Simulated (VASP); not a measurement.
# Al3Cu2 (P6_3/mmc) in VASP: single point with PBE

Aim: the single point of Al3Cu2 with PBE.

All numbers are computed with VASP 6.6.1; they aren't measurements. Logs are shortened: lines on timing, memory, paths and dates and some standing lists are left out, and cuts for length are marked.

## (1) The cell of the first run

Symmetry: P6_3/mmc, No. 194, hexagonal system. The conventional cell has a = 2.741 Å, b = 2.741 Å, c = 22.266 Å, α = 90.00°, β = 90.00°, γ = 120.00°. Within 3.6 Å of Al (site symmetry -6m2) lie 12 Al at 2.73 to 2.74 Å. Al (site symmetry 3m) has 9 Al at 2.73 to 2.74 Å and 3 Cu at 2.73 Å within 3.6 Å. Cu (site symmetry 3m) has 3 Al at 2.73 Å and 9 Cu at 2.73 to 2.74 Å within 3.6 Å.

## (2) Single point, PBE

INCAR reads:

```
PREC     = Accurate       # precision mode
ENCUT    = 820            # plane-wave cutoff, eV
EDIFF    = 1E-6           # SCF threshold, eV
ISMEAR   = 0              # smearing method
SIGMA    = 0.1            # smearing width, eV
LREAL    = F              # projectors in reciprocal space
LASPH    = T              # aspherical terms in the spheres
NELM     = 120            # most SCF steps
ALGO     = Normal         # electronic algorithm
ISIF     = 2              # what is computed and relaxed
LWAVE    = F              # write WAVECAR
LCHARG   = T              # write CHGCAR
GGA      = PE             # functional
LELF     = T              # ELF
LVHAR    = T            
NBANDS   = 58             # bands
GGA_COMPAT= F
```

KPOINTS reads:

```
Automatic mesh
0
Gamma
  6 6 1
```

POSCAR reads:

```
Al3Cu2
1.0
    2.7405565400      0.0000000000      0.0000000000
   -1.3702782700      2.3733915900      0.0000000000
    0.0000000000      0.0000000000     22.2657585700
Al Cu
6 4
Direct
    0.3333333300      0.6666666700      0.7500000000
    0.3333333300      0.6666666700      0.1500000000
    0.3333333300      0.6666666700      0.3500000000
    0.6666666700      0.3333333300      0.8500000000
    0.6666666700      0.3333333300      0.2500000000
    0.6666666700      0.3333333300      0.6500000000
    0.3333333300      0.6666666700      0.9500000000
    0.3333333300      0.6666666700      0.5500000000
    0.6666666700      0.3333333300      0.0500000000
    0.6666666700      0.3333333300      0.4500000000
```

Potentials or basis: VASP PAW PBE potentials, release 64 (Al, Cu_sv_GW).

Launch:

```
> cat potpaw_PBE.64/Al/POTCAR potpaw_PBE.64/Cu_sv_GW/POTCAR > POTCAR
> mpirun -np 1 vasp_std > vasp.out
```

OUTCAR:

```text
PREC = Accurate
   ENCUT = 820
   EDIFF = 1E-6
   ISMEAR = 0
   LREAL = F
   LASPH = T
   NELM = 120
   ISIF = 2
   GGA = PE

 ion  position               nearest neighbor table
   1  0.333  0.667  0.750-   4 2.73   6 2.73   4 2.73   6 2.73   4 2.73   6 2.73
   2  0.333  0.667  0.150-   5 2.73   9 2.73   5 2.73   9 2.73   5 2.73   9 2.73
   3  0.333  0.667  0.350-   5 2.73  10 2.73   5 2.73  10 2.73   5 2.73  10 2.73
   4  0.667  0.333  0.850-   1 2.73   7 2.73   1 2.73   7 2.73   1 2.73   7 2.73
   5  0.667  0.333  0.250-   2 2.73   3 2.73   2 2.73   3 2.73   2 2.73   3 2.73
   6  0.667  0.333  0.650-   1 2.73   8 2.73   1 2.73   8 2.73   1 2.73   8 2.73
   7  0.333  0.667  0.950-   4 2.73   4 2.73   4 2.73
   8  0.333  0.667  0.550-   6 2.73   6 2.73   6 2.73
   9  0.667  0.333  0.050-   2 2.73   2 2.73   2 2.73
  10  0.667  0.333  0.450-   3 2.73   3 2.73   3 2.73

  LATTYP: Found a hexagonal cell.
 ALAT       =     2.7405565400
 C/A-ratio  =     8.1245390288

  Lattice vectors:

 A1 = (   2.7405565400,   0.0000000000,   0.0000000000)
 A2 = (  -1.3702782700,   2.3733915900,   0.0000000000)
 A3 = (   0.0000000000,   0.0000000000,  22.2657585700)

Analysis of symmetry for initial positions (statically):
=====================================================================
 Subroutine PRICEL returns:
 Original cell was already a primitive cell.

 Routine SETGRP: Setting up the symmetry group for a
 hexagonal supercell.

 Subroutine GETGRP returns: Found 24 space group operations
 (whereof 12 operations were pure point group operations)
 out of a pool of 24 trial point group operations.

The static configuration has the point symmetry D_3d.
 The point group associated with its full space group is D_6h.

Analysis of symmetry for dynamics (positions and initial velocities):
=====================================================================
 Subroutine PRICEL returns:
 Original cell was already a primitive cell.

 Routine SETGRP: Setting up the symmetry group for a
 hexagonal supercell.

 Subroutine GETGRP returns: Found 24 space group operations
 (whereof 12 operations were pure point group operations)
 out of a pool of 24 trial point group operations.

The dynamic configuration has the point symmetry D_3d.
 The point group associated with its full space group is D_6h.

 Subroutine INISYM returns: Found 24 space group operations
 (whereof 12 operations are pure point group operations),
 and found     1 'primitive' translations

----------------------------------------------------------------------------------------

                                     Primitive cell

  volume of cell :     144.8257

  direct lattice vectors                    reciprocal lattice vectors
     2.740556540  0.000000000  0.000000000     0.364889388  0.210668986  0.000000000
    -1.370278270  2.373391590  0.000000000     0.000000000  0.421337972  0.000000000
     0.000000000  0.000000000 22.265758570     0.000000000  0.000000000  0.044912011

  length of vectors
     2.740556540  2.740556545 22.265758570     0.421337973  0.421337972  0.044912011

  position of ions in fractional coordinates (direct lattice)
     0.333333330  0.666666670  0.750000000
     0.333333330  0.666666670  0.150000000
     0.333333330  0.666666670  0.350000000
     0.666666670  0.333333330  0.850000000
     0.666666670  0.333333330  0.250000000
     0.666666670  0.333333330  0.650000000
     0.333333330  0.666666670  0.950000000
     0.333333330  0.666666670  0.550000000
     0.666666670  0.333333330  0.050000000
     0.666666670  0.333333330  0.450000000

  ion indices of the primitive-cell ions
   primitive index   ion index
                 1           1
                 2           2
                 3           3
                 4           4
                 5           5
                 6           6
                 7           7
                 8           8
                 9           9
                10          10

----------------------------------------------------------------------------------------

 KPOINTS: Automatic mesh

Automatic generation of k-mesh.
 Grid dimensions read from file:
 generate k-points for:    6    6    1

 Generating k-lattice:

  Cartesian coordinates                     Fractional coordinates (reciprocal lattice)
     0.060814898  0.035111498  0.000000000     0.166666667  0.000000000  0.000000000
     0.000000000  0.070222995  0.000000000     0.000000000  0.166666667  0.000000000
     0.000000000  0.000000000  0.044912011     0.000000000  0.000000000  1.000000000

  Length of vectors
     0.070222996  0.070222995  0.044912011

  Shift w.r.t. Gamma in fractional coordinates (k-lattice)
     0.000000000  0.000000000  0.000000000

 Subroutine IBZKPT returns following result:
 ===========================================

 Found      7 irreducible k-points:

 Following reciprocal coordinates:
            Coordinates               Weight
  0.000000  0.000000  0.000000      1.000000
  0.166667  0.000000  0.000000      6.000000
  0.333333  0.000000  0.000000      6.000000
  0.500000 -0.000000  0.000000      3.000000
  0.166667  0.166667  0.000000      6.000000
  0.333333  0.166667  0.000000     12.000000
  0.333333  0.333333  0.000000      2.000000
   k-points           NKPTS =      7   k-points in BZ     NKDIM =      7   number of bands    NBANDS=     58
   number of dos      NEDOS =    301   number of ions     NIONS =     10
   total plane-waves  NPLWV = 164640
   dimension x,y,z NGX =    28 NGY =   28 NGZ =  210
   dimension x,y,z NGXF=    56 NGYF=   56 NGZF=  420
   ions per type =               6   4
   NGX,Y,Z   is equivalent  to a cutoff of  16.99, 16.99, 15.68 a.u.
   NGXF,Y,Z  is equivalent  to a cutoff of  33.97, 33.97, 31.36 a.u.
 SYSTEM =  unknown system
   PREC   = accura    normal or accurate (medium, high low for compatibility)
   ISTART =      0    job   : 0-new  1-cont  2-samecut
   ICHARG =      2    charge: 1-file 2-atom 10-const
   ISPIN  =      1    spin polarized calculation?
   LNONCOLLINEAR =      F non collinear calculations
   LSORBIT =      F    spin-orbit coupling
   LASPH  =      T    aspherical Exc in radial PAW
   ENCUT  =  820.0 eV  60.27 Ry    7.76 a.u.   6.40  6.40 51.99*2*pi/ulx,y,z
   NELM   =    120;   NELMIN=  2; NELMDL= -5     # of ELM steps
   EDIFF  = 0.1E-05   stopping-criterion for ELM
   LREAL  =      F    real-space projection
   EDIFFG = 0.1E-04   stopping-criterion for IOM
   NSW    =      0    number of steps for IOM
   IBRION =     -1    ionic relax: 0-MD 1-quasi-New 2-CG
   NFREE  =      0    steps in history (QN), initial steepest desc. (CG)
   ISIF   =      2    stress and relaxation
   ISYM   =      2    0-nonsym 1-usesym 2-fastsym
   POTIM  = 0.5000    time-step for ionic-motion
   TEBEG  =    0.0;   TEEND  =   0.0 temperature during run
   PSTRESS=    0.0 pullay stress
   NELECT =      94.0000    total number of electrons
   NUPDOWN=      -1.0000    fix difference up-down
   EMIN   =  10.00;   EMAX   =-10.00  energy-range for DOS
   EFERMI =   0.00;   METHOD = LEGACY
   ISMEAR =     0;   SIGMA  =   0.10  broadening in eV -4-tet -1-fermi 0-gaus
   EFERMI_NEDOS =   21; number of points for ismear=-14 and -15
   IALGO  =     38    algorithm
   IMIX   =      4    mixing-type and parameters
     AMIX     =   0.40;   BMIX     =  1.00
     AMIX_MAG =   1.60;   BMIX_MAG =  1.00
  volume/ion in A,a.u.               =      14.48        97.73
  Fermi-wavevector in a.u.,A,eV,Ry     =   1.417432  2.678558 27.335648  2.009113
  Thomas-Fermi vector in A             =   2.538663
   LORBIT       =      0    0 simple, 1 ext, 2 COOP (PROOUT), +10 PAW based schemes
   GGA     = PE    functional components
   LHFCALC =     F    Hartree Fock is set to
   AEXX    =    0.0000 exact exchange contribution
   IVDW    =     0    specifies the selected vdW correction
   LEPSILON=     F    determine dielectric tensor
   LRPA    =     F    only Hartree local field effects (RPA)
 non-spin polarized calculation
 Gauss-broadening in eV      SIGMA  =   0.10
  energy-cutoff  :      820.00
  volume of cell :      144.83
 maximum number of plane-waves:      7771
 NGX is ok and might be reduce to    28
   NGX = 13   NGY = 13   NGZ =103

 number of electron      93.9999996 magnetization

 Free energy of the ion-electron system (eV)
  ---------------------------------------------------
  ext. energy  EPLUGINS =         0.00000000
  ---------------------------------------------------
  free energy    TOTEN  =       -37.09774437 eV

  energy without entropy =      -37.06446879  energy(sigma->0) =      -37.08110658

 E-fermi :   7.8559     XC(G=0): -11.2584

 val. band max:        7.8402404571   @ k =   0.3333   0.3333   0.0000
 cond. band min:       7.8807680767   @ k =   0.3333   0.1667   0.0000
 fundamental gap:      0.0405276196
 Fermi energy:         7.8558550568

 k-point     1 :       0.0000    0.0000    0.0000
  band No.  band energies     occupation
      1    -104.6998      2.00000
      2    -104.6998      2.00000
      3    -104.6975      2.00000
      4    -104.6974      2.00000
      5     -62.1273      2.00000
      6     -62.1272      2.00000
[... 50 lines left out ...]
     57      20.1006      0.00000
     58      20.1823      0.00000

 k-point     2 :       0.1667    0.0000    0.0000
  band No.  band energies     occupation
      1    -104.6990      2.00000
      2    -104.6990      2.00000
      3    -104.6968      2.00000
      4    -104.6968      2.00000
      5     -62.1249      2.00000
      6     -62.1249      2.00000
[... 50 lines left out ...]
     57      17.1352      0.00000
     58      17.2391      0.00000
[... 242 lines left out ...]
     57      11.3836      0.00000
     58      11.6195      0.00000

 k-point     7 :       0.3333    0.3333    0.0000
  band No.  band energies     occupation
      1    -104.6951      2.00000
      2    -104.6951      2.00000
      3    -104.6950      2.00000
      4    -104.6950      2.00000
      5     -62.1118      2.00000
      6     -62.1118      2.00000
[... 50 lines left out ...]
     57      10.8183      0.00000
     58      11.1322      0.00000

------------------------ aborting loop because EDIFF is reached ----------------------------------------

  FORCE on cell =-STRESS in cart. coord.  units (eV):
  Direction    XX          YY          ZZ          XY          YZ          ZX
  --------------------------------------------------------------------------------------
  -------------------------------------------------------------------------------------
  Total        2.4789488      2.4789488     -4.5524467      0.0000000      0.0000000      0.0000000
  in kB       27.4241059     27.4241060    -50.3627911      0.0000000      0.0000000      0.0000000
  external PRESSURE =       1.4951402 kB  Pullay stress =       0.0000000 kB

 VOLUME and BASIS-vectors are now :
 -----------------------------------------------------------------------------
  energy-cutoff  :      820.00
  volume of cell :      144.83
      direct lattice vectors                 reciprocal lattice vectors
     2.740556540  0.000000000  0.000000000     0.364889388  0.210668986  0.000000000
    -1.370278270  2.373391590  0.000000000     0.000000000  0.421337972  0.000000000
     0.000000000  0.000000000 22.265758570     0.000000000  0.000000000  0.044912011

 POSITION                                       TOTAL-FORCE (eV/Angst)
 -----------------------------------------------------------------------------------
     -0.00000      1.58226     16.69932        -0.000000     -0.000000      0.000000
     -0.00000      1.58226      3.33986        -0.000000     -0.000000     -0.994626
     -0.00000      1.58226      7.79302        -0.000000     -0.000000      0.994626
      1.37028      0.79113     18.92589        -0.000000     -0.000000      0.994626
      1.37028      0.79113      5.56644        -0.000000     -0.000000      0.000000
      1.37028      0.79113     14.47274        -0.000000     -0.000000     -0.994626
     -0.00000      1.58226     21.15247        -0.000000      0.000000      0.042411
     -0.00000      1.58226     12.24617        -0.000000      0.000000     -0.042411
      1.37028      0.79113      1.11329         0.000000     -0.000000     -0.042411
      1.37028      0.79113     10.01959         0.000000     -0.000000      0.042411
 -----------------------------------------------------------------------------------
    total drift:                               -0.000143      0.000082     -0.000038

  FREE ENERGIE OF THE ION-ELECTRON SYSTEM (eV)
  ---------------------------------------------------
  free  energy   TOTEN  =       -37.0977443743 eV

  energy  without entropy=      -37.0644687928  energy(sigma->0) =      -37.08110658
```

It took 4.3 min on 1 thread of Intel Xeon Platinum 8175M at 2.50GHz (Skylake/Cascade Lake), shared host; peak memory 0.45 GiB.

What came out:

| Item | Value |
| --- | --- |
| Free energy | -37.0977 eV |
| Pressure | 0.1 GPa |
| Largest force | 0.995 eV/Å |
| Band gap on the k mesh | zero (bands 47 and 48 overlap by 0.44 eV) |

Forces in eV/Å, atoms in the order of the input:
```
Al   0.000  0.000  0.000
Al   0.000  0.000 -0.995
Al   0.000  0.000  0.995
Al   0.000  0.000  0.995
Al   0.000  0.000  0.000
Al   0.000  0.000 -0.995
Cu   0.000  0.000  0.042
Cu   0.000  0.000 -0.042
Cu   0.000  0.000 -0.042
Cu   0.000  0.000  0.042
```

Caveat: the k points lie up to 0.44 Å⁻¹ apart.

The gap in the log of VASP goes by the Fermi energy; the results here count the filled bands.